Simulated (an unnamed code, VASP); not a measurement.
## One calculation of Sn2F, two programs

```
CELL_PARAMETERS angstrom
4.93318 0.00000 0.00000
-2.46659 4.27226 0.00000
0.00000 0.00000 3.15003
ATOMIC_POSITIONS crystal
Sn 0.66667 0.33333 0.50000
Sn 0.33333 0.66667 0.50000
F 0.00000 0.00000 0.00000
```

Change from the starting cell: species swapped into the EuGa2 type (P6/mmm, No. 191).

Alike in both runs: functional PBE; k mesh 12 × 12 × 14; occupations gaussian, width 0.1 eV; no spin polarisation.

The unnamed code relaxed the structure, and its values are those at the end. VASP's run is a single point on that final structure, the one shown.

|  | VASP | unnamed code |
| --- | --- | --- |
| version | VASP 6.6.1 | unnamed code |
| potentials or method | VASP PAW PBE potentials, release 64 (Sn_d, F) | scalar-relativistic, plane waves, PAW |
| plane-wave cutoff (eV) | 520 | 420 |
| valence electrons in the cell | 35 | 35 |

|  | VASP | unnamed code | unnamed code less VASP |
| --- | --- | --- | --- |
| gap on the k mesh at the Fermi level (eV) | none | none | - |
| pressure (GPa) | -0.2 | 0.0 | +0.15 |

A gap of «none» marks a metal or a gap that the smearing closes.

How long it took:

|  | unnamed code | VASP |
| --- | --- | --- |
| wall time | 69 s | not given |
| run on | 1 thread | 1 core |
| processor | Arm Neoverse V1 | Intel Xeon Platinum 8559C (Emerald Rapids) |
| launch command | `dft run input.yaml --threads 1 --pin off --max-ram 2560MiB --backend cpu --events-out ev --progress --plain --runs-dir out` | `mpirun -np 1 vasp_std > vasp.out` |

Each run was timed once on a host shared with other jobs, which can slow it. The unnamed code's time covers its whole relaxation, of 5 steps. The unnamed code was a development build. These times show the scale of the cost.
